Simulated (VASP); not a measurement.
Write the native input for VASP 6.6.1 that does the following.

```
Task                   : single point
Functional             : PBE
Potentials or basis    : VASP PAW PBE potentials, release 64 (C, O)
Cutoff                 : 600 eV
k mesh                 : 7 × 7 × 10
Occupations            : fermi-dirac, width 0.1 eV
Spin                   : no spin polarisation
Dipole correction      : no
Further INCAR settings : ALGO = Normal; EDIFF = 1e-06; NBANDS = 25
```

The structure of CO2 lies in POSCAR:

```
CO2
1.0
    3.8147030000      0.0000000000      0.0000000000
    0.0000000000      3.8147030000      0.0000000000
    0.0000000000      0.0000000000      2.4774760000
C O
2 4
Direct
    0.0000000000      0.0000000000      0.0000000000
    0.5000000000      0.5000000000      0.5000000000
    0.3060400000      0.3060400000      0.0000000000
    0.1939600000      0.8060400000      0.5000000000
    0.6939600000      0.6939600000      0.0000000000
    0.8060400000      0.1939600000      0.5000000000
```

The input as run:

INCAR

```
PREC     = Accurate       # precision mode
ENCUT    = 600            # plane-wave cutoff, eV
EDIFF    = 1E-6           # SCF threshold, eV
ISMEAR   = -1             # smearing method
SIGMA    = 0.1            # smearing width, eV
LREAL    = F              # projectors in reciprocal space
LASPH    = T              # aspherical terms in the spheres
NELM     = 120            # most SCF steps
ALGO     = Normal         # electronic algorithm
ISIF     = 2              # what is computed and relaxed
LWAVE    = F              # write WAVECAR
LCHARG   = T              # write CHGCAR
GGA      = PE             # functional
LELF     = T              # ELF
LVHAR    = T            
NBANDS   = 25             # bands
GGA_COMPAT= F
```

KPOINTS

```
Automatic mesh
0
Gamma
  7 7 10
```

Potentials or basis: VASP PAW PBE potentials, release 64 (C, O).

The run is started by

```sh
$ cat potpaw_PBE.64/C/POTCAR potpaw_PBE.64/O/POTCAR > POTCAR
$ mpirun -np 1 vasp_std > vasp.out
```

Results of the run:

```yaml
Pressure: 3.4 GPa
Largest_force: 1.003 eV/Å
Band_gap_on_the_k_mesh: 0.06 eV
```

Caveat: the stress differs along the axes, from -23 to 17 GPa; the smearing spreads over this small gap; semilocal functionals underestimate gaps, and a narrow one can read as zero; forces of over 1 eV/Å act on the atoms, so gaps and moduli don't describe the material at rest.

It took 33 s on 1 thread of Intel(R) Xeon(R) Platinum 8375C CPU @ 2.90GHz (Ice Lake) (shared host), peak memory 0.17 GiB.
